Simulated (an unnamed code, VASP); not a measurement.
**ZnSe in VASP and in the unnamed code**

```
Zn Se
1.0
     0.00000    2.89513    2.84927
     2.89513    0.00000    2.84927
     2.89513    2.89513    0.00000
Zn Se
1 1
Direct
  0.00000 0.00000 0.00000
  0.25000 0.25000 0.25000
```

Change from the starting cell: strained cell.

Alike in both runs: task relaxation of the atoms; functional PBE; k mesh 8 × 8 × 8; occupations gaussian, width 0.02 eV; no spin polarisation.

|  | VASP | unnamed code |
| --- | --- | --- |
| version | VASP 6.6.1 | unnamed code |
| potentials or method | VASP PAW PBE potentials, release 64 (Zn, Se) | scalar-relativistic, plane waves, PAW |
| plane-wave cutoff (eV) | 450 | 420 |
| valence electrons in the cell | 18 | 28 |

|  | VASP | unnamed code | unnamed code less VASP |
| --- | --- | --- | --- |
| gap on the k mesh at the Fermi level, each at its own relaxed structure (eV) | 1.06 | 1.06 | -0.004 |

VASP's potentials hold 18 valence electrons a cell and the unnamed code's 28, so a difference there can come from the potentials and not from the codes. The unnamed code's warnings: stress scf threshold loose.

Noted on VASP's run: the relaxation stopped at its first step, so nothing moved.

Cost of the runs:

- unnamed code: 1.5 s of wall time on 4 threads of an Intel Xeon Platinum 8488C (Sapphire Rapids), started by `dft run input.yaml --threads 4 --pin off --max-ram 10240MiB --backend cpu --events-out ev --progress --plain --runs-dir out`.

Each run was timed once on a host shared with other jobs, which can slow it. The unnamed code's time covers its whole relaxation. The unnamed code was a development build.
